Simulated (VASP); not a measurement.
# BiN in VASP: notebook

Aim: see how the results for BiN move with the level of theory and the settings. Levels: r2SCAN, PBE. Tasks: single point.

Everything below comes from runs of VASP 6.6.1. Logs are shortened: lines on timing, memory, paths and dates and some standing lists are left out, and cuts for length are marked.

**1. The cell of the first run**

Symmetry: P-6m2, No. 187, hexagonal system. Conventional cell: a = 3.489 Å, b = 3.489 Å, c = 3.265 Å, α = 90.00°, β = 90.00°, γ = 120.00°. Bi (site symmetry -6m2) has 6 N at 2.59 Å and 2 Bi at 3.27 Å within 3.4 Å. N (site symmetry -6m2) has 6 Bi at 2.59 Å and 2 N at 3.27 Å within 3.4 Å.

**2. Single point, r2SCAN**

Contents of POSCAR:

```
BiN
1.0
    3.4893699739      0.0000000000      0.0000000000
   -1.7446849870      3.0218830406      0.0000000000
    0.0000000000      0.0000000000      3.2651770091
Bi N
1 1
Direct
    0.0000000000      0.0000000000      0.0000000000
    0.6666666667      0.3333333333      0.5000000000
```

Contents of INCAR.step1:

```
ALGO = Normal ; EDIFF = 1E-4
ENCUT = 520 ; GGA = PE
ISMEAR = 0 ; LASPH = True
LCHARG = False ; LREAL = False
LWAVE = True ; NBANDS = 17
NELM = 80 ; PREC = Accurate
SIGMA = 0.05
```

Contents of INCAR.step2:

```
ALGO = Normal ; EDIFF = 1E-6
ENCUT = 520 ; ISIF = 2
ISMEAR = 0 ; ISTART = 1
LASPH = True ; LCHARG = False
LMIXTAU = True ; LREAL = False
LWAVE = False ; METAGGA = R2SCAN
NBANDS = 17 ; NELM = 80
PREC = Accurate ; SIGMA = 0.05
```

Contents of KPOINTS:

```
k-points
0
Gamma
  12 12 10
```

Potentials or basis: VASP PAW PBE potentials, release 64 (Bi_d, N).

Launch:

```
$ cat potpaw_PBE.64/Bi_d/POTCAR potpaw_PBE.64/N/POTCAR > POTCAR
$ cp INCAR.step1 INCAR
$ mpirun -np 1 vasp_std > vasp.out
$ cp INCAR.step2 INCAR
$ mpirun -np 1 vasp_std > vasp.out
```

OUTCAR:

```text
EDIFF = 1E-6
   ENCUT = 520
   ISIF = 2
   ISMEAR = 0
   ISTART = 1
   LASPH = True
   LREAL = False
   METAGGA = R2SCAN
   NELM = 80
   PREC = Accurate

 ion  position               nearest neighbor table
   1  0.000  0.000  0.000-   2 2.59   2 2.59   2 2.59   2 2.59   2 2.59   2 2.59
   2  0.667  0.333  0.500-   1 2.59   1 2.59   1 2.59   1 2.59   1 2.59   1 2.59

  LATTYP: Found a hexagonal cell.
 ALAT       =     3.4893699739
 C/A-ratio  =     0.9357497295

  Lattice vectors:

 A1 = (   3.4893699739,   0.0000000000,   0.0000000000)
 A2 = (  -1.7446849870,   3.0218830406,   0.0000000000)
 A3 = (   0.0000000000,   0.0000000000,   3.2651770091)

Analysis of symmetry for initial positions (statically):
=====================================================================
 Subroutine PRICEL returns:
 Original cell was already a primitive cell.

 Routine SETGRP: Setting up the symmetry group for a
 hexagonal supercell.

 Subroutine GETGRP returns: Found 12 space group operations
 (whereof 12 operations were pure point group operations)
 out of a pool of 24 trial point group operations.

The static configuration has the point symmetry D_3h.

Analysis of symmetry for dynamics (positions and initial velocities):
=====================================================================
 Subroutine PRICEL returns:
 Original cell was already a primitive cell.

 Routine SETGRP: Setting up the symmetry group for a
 hexagonal supercell.

 Subroutine GETGRP returns: Found 12 space group operations
 (whereof 12 operations were pure point group operations)
 out of a pool of 24 trial point group operations.

The dynamic configuration has the point symmetry D_3h.

 Subroutine INISYM returns: Found 12 space group operations
 (whereof 12 operations are pure point group operations),
 and found     1 'primitive' translations

----------------------------------------------------------------------------------------

                                     Primitive cell

  volume of cell :      34.4296

[... 75 lines left out ...]
   ions per type =               1   1
   NGX,Y,Z   is equivalent  to a cutoff of  13.34, 13.34, 12.22 a.u.
   NGXF,Y,Z  is equivalent  to a cutoff of  26.68, 26.68, 24.44 a.u.
 SYSTEM =  unknown system
   PREC   = accura    normal or accurate (medium, high low for compatibility)
   ISTART =      1    job   : 0-new  1-cont  2-samecut
   ICHARG =      0    charge: 1-file 2-atom 10-const
   ISPIN  =      1    spin polarized calculation?
   LNONCOLLINEAR =      F non collinear calculations
   LSORBIT =      F    spin-orbit coupling
   LASPH  =      T    aspherical Exc in radial PAW
   ENCUT  =  520.0 eV  38.22 Ry    6.18 a.u.   6.49  6.49  6.07*2*pi/ulx,y,z
   NELM   =     80;   NELMIN=  2; NELMDL=  0     # of ELM steps
   EDIFF  = 0.1E-05   stopping-criterion for ELM
   LREAL  =      F    real-space projection
   EDIFFG = 0.1E-04   stopping-criterion for IOM
   NSW    =      0    number of steps for IOM
   IBRION =     -1    ionic relax: 0-MD 1-quasi-New 2-CG
   NFREE  =      0    steps in history (QN), initial steepest desc. (CG)
   ISIF   =      2    stress and relaxation
   ISYM   =      2    0-nonsym 1-usesym 2-fastsym
   POTIM  = 0.5000    time-step for ionic-motion
   TEBEG  =    0.0;   TEEND  =   0.0 temperature during run
   PSTRESS=    0.0 pullay stress
   NELECT =      20.0000    total number of electrons
   NUPDOWN=      -1.0000    fix difference up-down
   EMIN   =  10.00;   EMAX   =-10.00  energy-range for DOS
   EFERMI =   0.00;   METHOD = LEGACY
   ISMEAR =     0;   SIGMA  =   0.05  broadening in eV -4-tet -1-fermi 0-gaus
   EFERMI_NEDOS =   21; number of points for ismear=-14 and -15
   IALGO  =     38    algorithm
   IMIX   =      4    mixing-type and parameters
     AMIX     =   0.40;   BMIX     =  1.00
     AMIX_MAG =   1.60;   BMIX_MAG =  1.00
  volume/ion in A,a.u.               =      17.21       116.17
  Fermi-wavevector in a.u.,A,eV,Ry     =   1.365970  2.581308 25.386742  1.865873
  Thomas-Fermi vector in A             =   2.492151
   LORBIT       =      0    0 simple, 1 ext, 2 COOP (PROOUT), +10 PAW based schemes
   METAGGA = R2SCAN    functional components
   LHFCALC =     F    Hartree Fock is set to
   AEXX    =    0.0000 exact exchange contribution
   IVDW    =     0    specifies the selected vdW correction
   LEPSILON=     F    determine dielectric tensor
   LRPA    =     F    only Hartree local field effects (RPA)
 non-spin polarized calculation
 Gauss-broadening in eV      SIGMA  =   0.05
  energy-cutoff  :      520.00
  volume of cell :       34.43
 maximum number of plane-waves:       960
 NGX is ok and might be reduce to    28
   NGX = 13   NGY = 13   NGZ = 13

 number of electron      20.0000000 magnetization

 Free energy of the ion-electron system (eV)
  ---------------------------------------------------
  ext. energy  EPLUGINS =         0.00000000
  ---------------------------------------------------
  free energy    TOTEN  =       -65.59144852 eV

  energy without entropy =      -65.59106050  energy(sigma->0) =      -65.59125451

 E-fermi :   8.2976     XC(G=0): -11.8965

 val. band max:        8.2734329736   @ k =   0.0833   0.0000   0.4000
 cond. band min:       8.4291300516   @ k =   0.2500   0.2500   0.1000
 fundamental gap:      0.1556970780
 Fermi energy:         8.2975909280

 k-point     1 :       0.0000    0.0000    0.0000
  band No.  band energies     occupation
      1     -15.7056      2.00000
      2     -15.5631      2.00000
      3     -15.5631      2.00000
      4     -15.3742      2.00000
      5     -15.3742      2.00000
      6      -8.6293      2.00000
[... 457 lines left out ...]
      4     -15.4423      2.00000
      5     -15.3958      2.00000
      6      -7.0974      2.00000
[... 9 lines left out ...]
     16      22.5580      0.00000
     17      23.3883      0.00000

 [... further k-points ...]
[... 5 lines left out ...]
  --------------------------------------------------------------------------------------
  -------------------------------------------------------------------------------------
  Total       -0.5068259     -0.5068259     -0.5936019      0.0000000     -0.0000000      0.0000000
  in kB      -23.5851137    -23.5851137    -27.6232299      0.0000000     -0.0000000      0.0000000
  external PRESSURE =     -24.9311524 kB  Pullay stress =       0.0000000 kB

 VOLUME and BASIS-vectors are now :
 -----------------------------------------------------------------------------
  energy-cutoff  :      520.00
  volume of cell :       34.43
      direct lattice vectors                 reciprocal lattice vectors
     3.489369974  0.000000000  0.000000000     0.286584686  0.165459746  0.000000000
    -1.744684987  3.021883041  0.000000000     0.000000000  0.330919492  0.000000000
     0.000000000  0.000000000  3.265177009     0.000000000  0.000000000  0.306262110

 POSITION                                       TOTAL-FORCE (eV/Angst)
 -----------------------------------------------------------------------------------
      0.00000      0.00000      0.00000         0.000000      0.000000      0.000000
      1.74468      1.00729      1.63259        -0.000000      0.000000      0.000000
 -----------------------------------------------------------------------------------
    total drift:                               -0.000000      0.000000      0.000000

  FREE ENERGIE OF THE ION-ELECTRON SYSTEM (eV)
  ---------------------------------------------------
  free  energy   TOTEN  =       -65.5914485240 eV

  energy  without entropy=      -65.5910605011  energy(sigma->0) =      -65.59125451
```

Run time: 86 s. Hardware: 1 thread of Intel Xeon 6975P-C (Granite Rapids), shared host; peak memory 0.2 GiB.

What came out:

```yaml
Free_energy: -65.5914 eV
Pressure: -2.5 GPa
Band_gap_on_the_k_mesh: zero (band 10 reaches 9.18 eV, above the bottom of band 11 at 6.66 eV)
```

Caveat: the PAW data sets were made with another functional, which shifts forces and pressure a little; spin-orbit coupling is left out, which moves the levels of the heavy elements.

**3. Single point, PBE (atom 2 (N) moved 0.05 Å along y)**

Contents of INCAR:

```
ALGO = Normal
EDIFF = 1E-7
ENCUT = 520
GGA = PE
ISIF = 2
ISMEAR = 0
LASPH = True
LCHARG = False
LREAL = False
LWAVE = False
NBANDS = 17
NELM = 60
PREC = Accurate
SIGMA = 0.05
```

KPOINTS is that of step 2.

POSCAR, as its differences from that of step 2:

```diff
@@ -9,2 +9,2 @@
     0.0000000000      0.0000000000      0.0000000000
-    0.6666666667      0.3333333333      0.5000000000
+    0.6749396540      0.3498793079      0.5000000000
```

Potentials or basis: VASP PAW PBE potentials, release 64 (Bi_d, N).

Launch:

```
$ cat potpaw_PBE.64/Bi_d/POTCAR potpaw_PBE.64/N/POTCAR > POTCAR
$ mpirun -np 1 vasp_std > vasp.out
```

OUTCAR:

```text
EDIFF = 1E-7
   ENCUT = 520
   GGA = PE
   ISIF = 2
   ISMEAR = 0
   LASPH = True
   LREAL = False
   NELM = 60
   PREC = Accurate

 ion  position               nearest neighbor table
   1  0.000  0.000  0.000-   2 2.55   2 2.55   2 2.61   2 2.61   2 2.61   2 2.61
   2  0.675  0.350  0.500-   1 2.55   1 2.55   1 2.61   1 2.61   1 2.61   1 2.61

  LATTYP: Found a hexagonal cell.
 ALAT       =     3.4893699739
 C/A-ratio  =     0.9357497295

  Lattice vectors:

 A1 = (   3.4893699739,   0.0000000000,   0.0000000000)
 A2 = (  -1.7446849870,   3.0218830406,   0.0000000000)
 A3 = (   0.0000000000,   0.0000000000,   3.2651770091)

Analysis of symmetry for initial positions (statically):
=====================================================================
 Subroutine PRICEL returns:
 Original cell was already a primitive cell.

 Routine SETGRP: Setting up the symmetry group for a
 hexagonal supercell.

 Subroutine GETGRP returns: Found  4 space group operations
 (whereof  4 operations were pure point group operations)
 out of a pool of 24 trial point group operations.
[... 157 lines left out ...]
  ---------------------------------------------------
  ext. energy  EPLUGINS =         0.00000000
  ---------------------------------------------------
  free energy    TOTEN  =       -10.25563711 eV

  energy without entropy =      -10.25498890  energy(sigma->0) =      -10.25531300

 E-fermi :   8.3576     XC(G=0): -11.1550

 val. band max:        8.3366882909   @ k =  -0.3333   0.1667   0.2000
 cond. band min:       8.3706353321   @ k =   0.5000   0.2500   0.4000
 fundamental gap:      0.0339470412
 Fermi energy:         8.3576479459

 k-point     1 :       0.0000    0.0000    0.0000
  band No.  band energies     occupation
      1     -14.8361      2.00000
      2     -14.6970      2.00000
      3     -14.6960      2.00000
      4     -14.5216      2.00000
      5     -14.5075      2.00000
      6      -7.7282      2.00000
[... 457 lines left out ...]
      4     -14.5733      2.00000
      5     -14.5249      2.00000
      6      -5.9730      2.00000
[... 9 lines left out ...]
     16      22.4563      0.00000
     17      23.0336      0.00000

 [... further k-points ...]
[... 5 lines left out ...]
  --------------------------------------------------------------------------------------
  -------------------------------------------------------------------------------------
  Total        0.1266799     -0.1126841      0.0171444      0.0000000      0.0000000      0.0000000
  in kB        5.8950438     -5.2437480      0.7978122      0.0000000      0.0000000      0.0000000
  external PRESSURE =       0.4830360 kB  Pullay stress =       0.0000000 kB

 VOLUME and BASIS-vectors are now :
 -----------------------------------------------------------------------------
  energy-cutoff  :      520.00
  volume of cell :       34.43
      direct lattice vectors                 reciprocal lattice vectors
     3.489369974  0.000000000  0.000000000     0.286584686  0.165459746  0.000000000
    -1.744684987  3.021883041  0.000000000     0.000000000  0.330919492  0.000000000
     0.000000000  0.000000000  3.265177009     0.000000000  0.000000000  0.306262110

 POSITION                                       TOTAL-FORCE (eV/Angst)
 -----------------------------------------------------------------------------------
      0.00000      0.00000      0.00000        -0.000000      0.090804      0.000000
      1.74468      1.05729      1.63259         0.000000     -0.090804      0.000000
 -----------------------------------------------------------------------------------
    total drift:                                0.000000      0.000016     -0.000000

  FREE ENERGIE OF THE ION-ELECTRON SYSTEM (eV)
  ---------------------------------------------------
  free  energy   TOTEN  =       -10.2556371053 eV

  energy  without entropy=      -10.2549888961  energy(sigma->0) =      -10.25531300
```

OSZICAR:

```text
N       E                     dE             d eps       ncg     rms          rms(c)
DAV:   1     0.161448943729E+03    0.16145E+03   -0.10639E+04  8830   0.145E+03
DAV:   2    -0.103512356743E+00   -0.16155E+03   -0.15586E+03  9572   0.367E+02
DAV:   3    -0.121774987692E+02   -0.12074E+02   -0.11937E+02 10356   0.101E+02
DAV:   4    -0.124426835293E+02   -0.26518E+00   -0.26497E+00 10982   0.158E+01
DAV:   5    -0.124508361902E+02   -0.81527E-02   -0.81523E-02 12134   0.257E+00    0.841E+00
DAV:   6    -0.107028607180E+02    0.17480E+01   -0.19707E+01 12761   0.236E+01    0.519E+00
DAV:   7    -0.102658426644E+02    0.43702E+00   -0.26299E+00 10013   0.824E+00    0.164E+00
DAV:   8    -0.102961489561E+02   -0.30306E-01   -0.45558E-01  9242   0.460E+00    0.216E+00
DAV:   9    -0.102555416170E+02    0.40607E-01   -0.71071E-02  9219   0.186E+00    0.322E-01
DAV:  10    -0.102555386654E+02    0.29517E-05   -0.17906E-03 11567   0.310E-01    0.165E-01
DAV:  11    -0.102556444336E+02   -0.10577E-03   -0.15029E-04  9527   0.115E-01    0.562E-02
DAV:  12    -0.102556381938E+02    0.62398E-05   -0.50635E-05 10500   0.397E-02    0.754E-03
DAV:  13    -0.102556376058E+02    0.58798E-06   -0.18415E-06 10910   0.109E-02    0.438E-03
DAV:  14    -0.102556371834E+02    0.42245E-06   -0.91388E-08  8451   0.230E-03    0.175E-03
DAV:  15    -0.102556371053E+02    0.78105E-07   -0.63821E-08  4867   0.176E-03
   1 F= -.10255637E+02 E0= -.10255313E+02  d E =-.648209E-03
```

Run time: 91 s. Hardware: 1 thread of Intel Xeon 6975P-C, shared host; peak memory 0.27 GiB.

What came out:

| Item | Value |
| --- | --- |
| Free energy | -10.2556 eV |
| Pressure | 0.0 GPa |
| Largest force | 0.091 eV/Å |
| Band gap on the k mesh | zero (band 10 reaches 9.20 eV, above the bottom of band 11 at 6.68 eV) |

Forces on the atoms (eV/Å):
```
Bi   0.000  0.091  0.000
N    0.000 -0.091  0.000
```

Caveat: the cell differs from its parent crystal (atom 2 (N) moved 0.05 Å along y); spin-orbit coupling is left out, which moves the levels of the heavy elements.
